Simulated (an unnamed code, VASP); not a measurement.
# Two plane-wave programs on CaB6

Contents of INCAR:

```
PREC = Accurate
ENCUT = 520
EDIFF = 1E-6
ISMEAR = 0
SIGMA = 0.1
LREAL = False
LASPH = True
NELM = 100
ALGO = Normal
ISIF = 2
LWAVE = False
LCHARG = False
GGA = PS
IBRION = 2
NSW = 50
EDIFFG = -0.01
```

File KPOINTS:

```
regular mesh
0
Gamma
  10 10 10
```

File POSCAR:

```
CaB6
1.0
    4.0856458157      0.0000000000      0.0000000000
    0.0000000000      4.0856458157      0.0000000000
    0.0000000000      0.0000000000      4.0856458157
Ca B
1 6
Direct
    0.5000000000      0.5000000000      0.5000000000
    0.0000000000      0.0000000000      0.2983843340
    0.0000000000      0.0000000000      0.7016156660
    0.2983843340      0.0000000000      0.0000000000
    0.7016156660      0.0000000000      0.0000000000
    0.0000000000      0.2983843340      0.0000000000
    0.0000000000      0.7016156660      0.0000000000
```

Input for the unnamed code:

```yaml
crystal:
  lattice:
    - [4.0856458199, 0.0, 0.0]
    - [0.0, 4.0856458199, 0.0]
    - [0.0, 0.0, 4.0856458199]
  atoms:
    - { symbol: Ca, position: [0.5, 0.5, 0.5] }
    - { symbol: B, position: [0.0, 0.0, 0.298384334] }
    - { symbol: B, position: [0.0, 0.0, 0.701615666] }
    - { symbol: B, position: [0.298384334, 0.0, 0.0] }
    - { symbol: B, position: [0.701615666, 0.0, 0.0] }
    - { symbol: B, position: [0.0, 0.298384334, 0.0] }
    - { symbol: B, position: [0.0, 0.701615666, 0.0] }
basis:
  ecutwfc: 420
kpoints:
  mp_grid: { grid: [10, 10, 10] }
hamiltonian:
  xc: pbesol
scf:
  occupations: { method: gaussian, width: 0.1 }
output:
  forces: true
  stress: true
  eigenvalues: true
relax:
  adjacent_minimum: "off"
  f_tol: 0.01
  max_steps: 30
```

Alike in both runs: task relaxation of the atoms; functional PBEsol; k mesh 10 × 10 × 10; occupations gaussian, width 0.1 eV; no spin polarisation.

```csv
,VASP,unnamed code
version,VASP 6.6.1,unnamed code
potentials or method,"VASP PAW PBE potentials, release 64 (Ca_sv, B)","scalar-relativistic, plane waves, PAW"
plane-wave cutoff (eV),520,420
valence electrons in the cell,28,28
```

```csv
,VASP,unnamed code,unnamed code less VASP
"gap on the k mesh at the Fermi level, each at its own relaxed structure (eV)",0.12,0.12,-0.001
```

VASP's potentials were made for PBE, not for PBEsol. The unnamed code's warnings: stress scf threshold loose.

Run times:

|  | unnamed code | VASP |
| --- | --- | --- |
| wall time | 6.9 s | not given |
| run on | 2 threads | 1 core |
| processor | AMD EPYC 7R43 (Zen 3) | Intel Xeon 8259CL |
| launch command | `dft run input.yaml --threads 2 --pin off --max-ram 5120MiB --backend cpu --events-out ev --progress --plain --runs-dir out` | `mpirun -np 1 vasp_std > vasp.out` |

Each run was timed once on a shared host, so it is rough. The unnamed code's time covers its whole relaxation, of 4 steps. The unnamed code was a development build. These times show the scale of the cost.
